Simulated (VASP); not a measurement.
**Cu: relaxation of shape and atoms at fixed volume with PBEsol**

Cu:

```xyz
2
Lattice="2.5700 0.0000 0.0000 -1.2850 2.2257 0.0000 0.0000 0.0000 4.1973" Properties=species:S:1:pos:R:3 pbc="T T T"
Cu    0.0000    1.4838    1.0493
Cu    1.2850    0.7419    3.1479
```

This isn't the form of Cu at room conditions, which is fcc.

```
Program                : VASP 6.6.1
Task                   : relaxation of shape and atoms at fixed volume
Functional             : PBEsol
Potentials or basis    : VASP PAW PBE potentials, release 64 (Cu)
Cutoff                 : 600 eV
k mesh                 : 18 × 18 × 10
Occupations            : gaussian, width 0.1 eV
Spin                   : no spin polarisation
Dipole correction      : no
Further INCAR settings : ALGO = Normal; EDIFF = 1e-07; IBRION = 2; EDIFFG = -0.01; NSW = 50; ISIF = 4
```

* Pressure after relaxing: -7.6 GPa
* Band gap on the k mesh: zero (bands 11 and 12 overlap by 5.90 eV)

Final structure:
```cif
data_structure
_symmetry_space_group_name_H-M 'P 1'
_symmetry_Int_Tables_number 1
_cell_length_a 2.5700
_cell_length_b 2.5700
_cell_length_c 4.1973
_cell_angle_alpha 90.000
_cell_angle_beta 90.000
_cell_angle_gamma 120.000
_cell_volume 24.01
loop_
_atom_site_label
_atom_site_type_symbol
_atom_site_fract_x
_atom_site_fract_y
_atom_site_fract_z
_atom_site_occupancy
Cu1 Cu 0.33333 0.66667 0.25000 1
Cu2 Cu 0.66667 0.33333 0.75000 1
```

Levels at points of the mesh, in eV from the Fermi level:
```tsv
k point	band 8	band 9	band 10	band 11	band 12	band 13	band 14	band 15
(0.00, 0.00, 0.00)	-2.37	-2.37	-1.64	-1.64	-0.92	3.72	21.28	21.51
(0.50, 0.00, 0.00)	-1.55	-1.50	-1.45	0.06	1.57	7.71	8.05	10.61
(0.00, 0.00, 0.50)	-2.89	-1.86	-1.86	-1.86	-1.86	12.34	12.34	21.96
(0.50, 0.00, 0.50)	-1.80	-1.49	-1.49	0.55	0.55	4.79	4.79	15.95
```

Wall time 36 s on 1 thread of Intel(R) Xeon(R) 6975P-C (Granite Rapids) (shared host), peak memory 0.21 GiB.

Caveat: the PAW data sets were made with another functional, which shifts forces and pressure a little.
